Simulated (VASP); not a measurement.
# Be (P6_3/mmc) in VASP: notebook

The runs below take Be through single point, relaxation of cell and atoms, with PBEsol.

All numbers are computed with VASP 6.6.1; they aren't measurements. Logs are shortened: lines on timing, memory, paths and dates and some standing lists are left out, and cuts for length are marked.

## 1. The cell of the first run

It takes space group P6_3/mmc (No. 194, hexagonal). The conventional cell has a = 2.600 Å, b = 2.600 Å, c = 4.264 Å, α = 90.00°, β = 90.00°, γ = 120.00°. Within 3.4 Å of Be (site symmetry -6m2) lie 12 Be at 2.60 to 2.61 Å.

## 2. Single point, PBEsol

Contents of INCAR:

```
  ALGO = Normal
  EDIFF = 1E-6
  ENCUT = 600
  GGA = PS
  GGA_COMPAT = F
  ISIF = 2
  ISMEAR = 0
  LASPH = T
  LCHARG = F
  LREAL = F
  LWAVE = F
  NBANDS = 9
  NELM = 120
  PREC = Accurate
  SIGMA = 0.1
```

Contents of KPOINTS:

```
k-points
0
Gamma
  6 6 4
```

Contents of POSCAR:

```
Be
1.0
    2.6000051944      0.0000000000      0.0000000000
   -1.3000025972      2.2516705483      0.0000000000
    0.0000000000      0.0000000000      4.2636886978
Be
2
Direct
    0.3333333333      0.6666666667      0.2500000000
    0.6666666667      0.3333333333      0.7500000000
```

Potentials or basis: VASP PAW PBE potentials, release 64 (Be).

The run is started by

```
$ cat potpaw_PBE.64/Be/POTCAR > POTCAR
$ mpirun -np 1 vasp_std > vasp.out
```

OUTCAR:

```text
EDIFF = 1E-6
   ENCUT = 600
   GGA = PS
   ISIF = 2
   ISMEAR = 0
   LASPH = T
   LREAL = F
   NELM = 120
   PREC = Accurate

 ion  position               nearest neighbor table
   1  0.333  0.667  0.250-
   2  0.667  0.333  0.750-

  LATTYP: Found a hexagonal cell.
 ALAT       =     2.6000051944
 C/A-ratio  =     1.6398769922

  Lattice vectors:

 A1 = (   2.6000051944,   0.0000000000,   0.0000000000)
 A2 = (  -1.3000025972,   2.2516705483,   0.0000000000)
 A3 = (   0.0000000000,   0.0000000000,   4.2636886978)

Analysis of symmetry for initial positions (statically):
=====================================================================
 Subroutine PRICEL returns:
 Original cell was already a primitive cell.

 Routine SETGRP: Setting up the symmetry group for a
 hexagonal supercell.

 Subroutine GETGRP returns: Found 24 space group operations
 (whereof 12 operations were pure point group operations)
 out of a pool of 24 trial point group operations.

The static configuration has the point symmetry D_3d.
 The point group associated with its full space group is D_6h.

Analysis of symmetry for dynamics (positions and initial velocities):
=====================================================================
 Subroutine PRICEL returns:
 Original cell was already a primitive cell.

 Routine SETGRP: Setting up the symmetry group for a
 hexagonal supercell.

 Subroutine GETGRP returns: Found 24 space group operations
 (whereof 12 operations were pure point group operations)
 out of a pool of 24 trial point group operations.

The dynamic configuration has the point symmetry D_3d.
 The point group associated with its full space group is D_6h.

 Subroutine INISYM returns: Found 24 space group operations
 (whereof 12 operations are pure point group operations),
 and found     1 'primitive' translations

----------------------------------------------------------------------------------------

                                     Primitive cell

  volume of cell :      24.9611

  direct lattice vectors                    reciprocal lattice vectors
     2.600005194  0.000000000  0.000000000     0.384614616  0.222057352  0.000000000
    -1.300002597  2.251670548  0.000000000     0.000000000  0.444114704  0.000000000
     0.000000000  0.000000000  4.263688698     0.000000000  0.000000000  0.234538699

  length of vectors
     2.600005194  2.600005194  4.263688698     0.444114704  0.444114704  0.234538699

  position of ions in fractional coordinates (direct lattice)
     0.333333333  0.666666667  0.250000000
     0.666666667  0.333333333  0.750000000

  ion indices of the primitive-cell ions
   primitive index   ion index
                 1           1
                 2           2

----------------------------------------------------------------------------------------

 KPOINTS: k-points

Automatic generation of k-mesh.
 Grid dimensions read from file:
 generate k-points for:    6    6    4

 Generating k-lattice:

  Cartesian coordinates                     Fractional coordinates (reciprocal lattice)
     0.064102436  0.037009559  0.000000000     0.166666667  0.000000000  0.000000000
     0.000000000  0.074019117  0.000000000     0.000000000  0.166666667  0.000000000
     0.000000000  0.000000000  0.058634675     0.000000000  0.000000000  0.250000000

  Length of vectors
     0.074019117  0.074019117  0.058634675

  Shift w.r.t. Gamma in fractional coordinates (k-lattice)
     0.000000000  0.000000000  0.000000000

 Subroutine IBZKPT returns following result:
 ===========================================

 Found     21 irreducible k-points:

 Following reciprocal coordinates:
            Coordinates               Weight
  0.000000  0.000000  0.000000      1.000000
  0.166667 -0.000000  0.000000      6.000000
  0.333333 -0.000000  0.000000      6.000000
  0.500000  0.000000  0.000000      3.000000
  0.166667  0.166667  0.000000      6.000000
  0.333333  0.166667  0.000000     12.000000
[... 13 lines left out ...]
  0.333333  0.166667  0.500000     12.000000
  0.333333  0.333333  0.500000      2.000000
   k-points           NKPTS =     21   k-points in BZ     NKDIM =     21   number of bands    NBANDS=      9
   number of dos      NEDOS =    301   number of ions     NIONS =      2
   total plane-waves  NPLWV =  20736
   dimension x,y,z NGX =    24 NGY =   24 NGZ =   36
   dimension x,y,z NGXF=    48 NGYF=   48 NGZF=   72
   ions per type =               2
   NGX,Y,Z   is equivalent  to a cutoff of  15.35, 15.35, 14.04 a.u.
   NGXF,Y,Z  is equivalent  to a cutoff of  30.69, 30.69, 28.07 a.u.
 SYSTEM =  unknown system
   PREC   = accura    normal or accurate (medium, high low for compatibility)
   ISTART =      0    job   : 0-new  1-cont  2-samecut
   ICHARG =      2    charge: 1-file 2-atom 10-const
   ISPIN  =      1    spin polarized calculation?
   LNONCOLLINEAR =      F non collinear calculations
   LSORBIT =      F    spin-orbit coupling
   LASPH  =      T    aspherical Exc in radial PAW
   ENCUT  =  600.0 eV  44.10 Ry    6.64 a.u.   5.19  5.19  8.52*2*pi/ulx,y,z
   NELM   =    120;   NELMIN=  2; NELMDL= -5     # of ELM steps
   EDIFF  = 0.1E-05   stopping-criterion for ELM
   LREAL  =      F    real-space projection
   EDIFFG = 0.1E-04   stopping-criterion for IOM
   NSW    =      0    number of steps for IOM
   IBRION =     -1    ionic relax: 0-MD 1-quasi-New 2-CG
   NFREE  =      0    steps in history (QN), initial steepest desc. (CG)
   ISIF   =      2    stress and relaxation
   ISYM   =      2    0-nonsym 1-usesym 2-fastsym
   POTIM  = 0.5000    time-step for ionic-motion
   TEBEG  =    0.0;   TEEND  =   0.0 temperature during run
   PSTRESS=    0.0 pullay stress
   NELECT =       4.0000    total number of electrons
   NUPDOWN=      -1.0000    fix difference up-down
   EMIN   =  10.00;   EMAX   =-10.00  energy-range for DOS
   EFERMI =   0.00;   METHOD = LEGACY
   ISMEAR =     0;   SIGMA  =   0.10  broadening in eV -4-tet -1-fermi 0-gaus
   EFERMI_NEDOS =   21; number of points for ismear=-14 and -15
   IALGO  =     38    algorithm
   IMIX   =      4    mixing-type and parameters
     AMIX     =   0.40;   BMIX     =  1.00
     AMIX_MAG =   1.60;   BMIX_MAG =  1.00
  volume/ion in A,a.u.               =      12.48        84.22
  Fermi-wavevector in a.u.,A,eV,Ry     =   0.889215  1.680372 10.758165  0.790703
  Thomas-Fermi vector in A             =   2.010746
   LORBIT       =      0    0 simple, 1 ext, 2 COOP (PROOUT), +10 PAW based schemes
   GGA     = PS    functional components
   LHFCALC =     F    Hartree Fock is set to
   AEXX    =    0.0000 exact exchange contribution
   IVDW    =     0    specifies the selected vdW correction
   LEPSILON=     F    determine dielectric tensor
   LRPA    =     F    only Hartree local field effects (RPA)
 non-spin polarized calculation
 Gauss-broadening in eV      SIGMA  =   0.10
  energy-cutoff  :      600.00
  volume of cell :       24.96
 maximum number of plane-waves:       850
 NGX is ok and might be reduce to    24

 number of electron       4.0000000 magnetization

 Free energy of the ion-electron system (eV)
  ---------------------------------------------------
  ext. energy  EPLUGINS =         0.00000000
  ---------------------------------------------------
  free energy    TOTEN  =        -6.83352746 eV

  energy without entropy =       -6.83130328  energy(sigma->0) =       -6.83241537

 E-fermi :   3.4177     XC(G=0):  -9.2071

 val. band max:        3.3192439502   @ k =   0.3333   0.1667   0.0000
 cond. band min:       3.5790692261   @ k =   0.1667  -0.0000   0.0000
 fundamental gap:      0.2598252759
 Fermi energy:         3.4177334257

 k-point     1 :       0.0000    0.0000    0.0000
  band No.  band energies     occupation
      1      -5.1565      2.00000
      2       0.5318      2.00000
      3       3.1619      1.99970
      4      15.4818      0.00000
      5      15.4818      0.00000
      6      17.3148      0.00000
      7      17.3148      0.00000
      8      17.5368      0.00000
      9      24.6170      0.00000

 k-point     2 :       0.1667   -0.0000    0.0000
  band No.  band energies     occupation
      1      -4.4870      2.00000
      2       1.3144      2.00000
      3       3.5791      0.02251
      4      11.9196      0.00000
      5      13.5967      0.00000
      6      16.3523      0.00000
      7      16.7704      0.00000
      8      17.2487      0.00000
      9      20.3927      0.00000

 k-point     3 :       0.3333   -0.0000    0.0000
  band No.  band energies     occupation
      1      -2.4891      2.00000
      2       3.6199      0.00425
      3       4.0862      0.00000
      4       7.3290      0.00000
      5      11.6396      0.00000
      6      12.7968      0.00000
      7      12.8970      0.00000
      8      16.0843      0.00000
      9      18.0301      0.00000

 k-point     4 :       0.5000    0.0000    0.0000
  band No.  band energies     occupation
      1       0.3561      2.00000
      2       1.2599      2.00000
      3       6.4905      0.00000
      4       7.6853      0.00000
      5       8.7771      0.00000
      6      10.1151      0.00000
      7      10.9371      0.00000
      8      15.5384      0.00000
      9      17.5817      0.00000
[... 169 lines left out ...]
 k-point    19 :       0.1667    0.1667    0.5000
  band No.  band energies     occupation
      1      -1.4815      2.00000
      2      -1.4815      2.00000
      3      10.2685      0.00000
      4      10.2685      0.00000
      5      10.8833      0.00000
      6      10.8833      0.00000
      7      13.0959      0.00000
      8      13.0959      0.00000
      9      21.6696      0.00000

 k-point    20 :       0.3333    0.1667    0.5000
  band No.  band energies     occupation
      1       1.0127      2.00000
      2       1.0127      2.00000
      3       5.8150      0.00000
      4       5.8150      0.00000
      5       9.7568      0.00000
      6       9.7568      0.00000
      7      14.0025      0.00000
      8      14.0025      0.00000
      9      21.2907      0.00000

 k-point    21 :       0.3333    0.3333    0.5000
  band No.  band energies     occupation
      1       3.2783      1.95137
      2       3.2783      1.95137
      3       4.3472      0.00000
      4       4.3472      0.00000
      5       7.2547      0.00000
      6       7.2547      0.00000
      7      14.6299      0.00000
      8      14.6299      0.00000
      9      21.2582      0.00000

------------------------ aborting loop because EDIFF is reached ----------------------------------------

  FORCE on cell =-STRESS in cart. coord.  units (eV):
  Direction    XX          YY          ZZ          XY          YZ          ZX
  --------------------------------------------------------------------------------------
  -------------------------------------------------------------------------------------
  Total       -3.3904957     -3.3904957     -5.4452581     -0.0000000     -0.0000000      0.0000000
  in kB     -217.6252198   -217.6252198   -349.5139375     -0.0000000     -0.0000000      0.0000000
  external PRESSURE =    -261.5881257 kB  Pullay stress =       0.0000000 kB

 VOLUME and BASIS-vectors are now :
 -----------------------------------------------------------------------------
  energy-cutoff  :      600.00
  volume of cell :       24.96
      direct lattice vectors                 reciprocal lattice vectors
     2.600005194  0.000000000  0.000000000     0.384614616  0.222057352  0.000000000
    -1.300002597  2.251670548  0.000000000     0.000000000  0.444114704  0.000000000
     0.000000000  0.000000000  4.263688698     0.000000000  0.000000000  0.234538699

 POSITION                                       TOTAL-FORCE (eV/Angst)
 -----------------------------------------------------------------------------------
     -0.00000      1.50111      1.06592        -0.000000      0.000000      0.000000
      1.30000      0.75056      3.19777         0.000000     -0.000000      0.000000
 -----------------------------------------------------------------------------------
    total drift:                                0.000000     -0.000000      0.000000

  FREE ENERGIE OF THE ION-ELECTRON SYSTEM (eV)
  ---------------------------------------------------
  free  energy   TOTEN  =        -6.8335274578 eV

  energy  without entropy=       -6.8313032848  energy(sigma->0) =       -6.83241537
```

Wall time 5.1 s (1 thread of Intel Xeon 8481C, shared host); peak memory 0.14 GiB.

What came out:

```yaml
Free_energy: -6.8335 eV
Pressure: -26.2 GPa
Band_gap_on_the_k_mesh: zero (bands 2 and 3 overlap by 0.57 eV)
```

Levels at points of the mesh, in eV from the Fermi level:
```
           k point  band 1  band 2  band 3  band 4  band 5  band 6  band 7
(0.00, 0.00, 0.00)   -8.57   -2.89   -0.26   12.06   12.06   13.90   13.90
(0.50, 0.00, 0.00)   -3.06   -2.16    3.07    4.27    5.36    6.70    7.52
(0.00, 0.00, 0.50)   -6.90   -6.90    7.00    7.00   13.04   13.04   13.04
(0.50, 0.00, 0.50)   -2.03   -2.03    0.90    0.90    9.21    9.21   10.50
```

Caveat: the k points lie up to 0.47 Å⁻¹ apart, too coarse for converged energies and pressures of a metal; the PAW data sets were made with another functional, which shifts forces and pressure a little.

(Continued in part 2 of 2.)

The gap in the log of VASP goes by the Fermi energy; the results here count the filled bands.